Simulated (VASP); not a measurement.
CdTe: vibrations by perturbation theory with PBE

CdTe:

```
CELL_PARAMETERS angstrom
0.00000 3.00708 3.00708
3.00708 0.00000 3.00708
3.00708 3.00708 0.00000
ATOMIC_POSITIONS crystal
Cd 0.00000 0.00000 0.00000
Te 0.75000 0.75000 0.75000
```

```yaml
Program: VASP 6.6.1
Task: vibrations by perturbation theory
Functional: PBE
Potentials_or_basis: VASP PAW PBE potentials, release 64 (Cd, Te)
Cutoff: 500 eV
k_mesh: 10 × 10 × 10
Occupations: gaussian, width 0.01 eV
Spin: no spin polarisation
Dipole_correction: no
Further_INCAR_settings: ALGO = Normal; EDIFF = 1e-08; NBANDS = 16; IBRION = 8; NSW = 1
```

```yaml
Electronic_dielectric_tensor_diagonal: 8.42
Born_charges_mean_of_the_diagonal: Cd +1.76; Te -1.76 e
Highest_phonon_frequency_at_Γ_LO-TO_splitting_left_out: 211 cm⁻¹
```

Phonon frequencies in cm⁻¹ (negative: imaginary):
| q point | frequencies |
| --- | --- |
| (0.000, 0.000, 0.000) | 0 0 0 211 211 211 |

Electronic dielectric tensor:
```
8.42 0.00 0.00
0.00 8.42 0.00
0.00 0.00 8.42
```

Born effective charge tensors (e):
atom 1, Cd
```
1.76 0.00 0.00
0.00 1.76 0.00
0.00 0.00 1.76
```
atom 2, Te
```
-1.76  0.00  0.00
 0.00 -1.76  0.00
 0.00  0.00 -1.76
```

Run time: 8 min on 1 thread of Intel(R) Xeon(R) Platinum 8488C (Sapphire Rapids), with other jobs on the host, peak memory 0.47 GiB.

Caveat: the cell stands under pressure or tension, which shifts response properties.
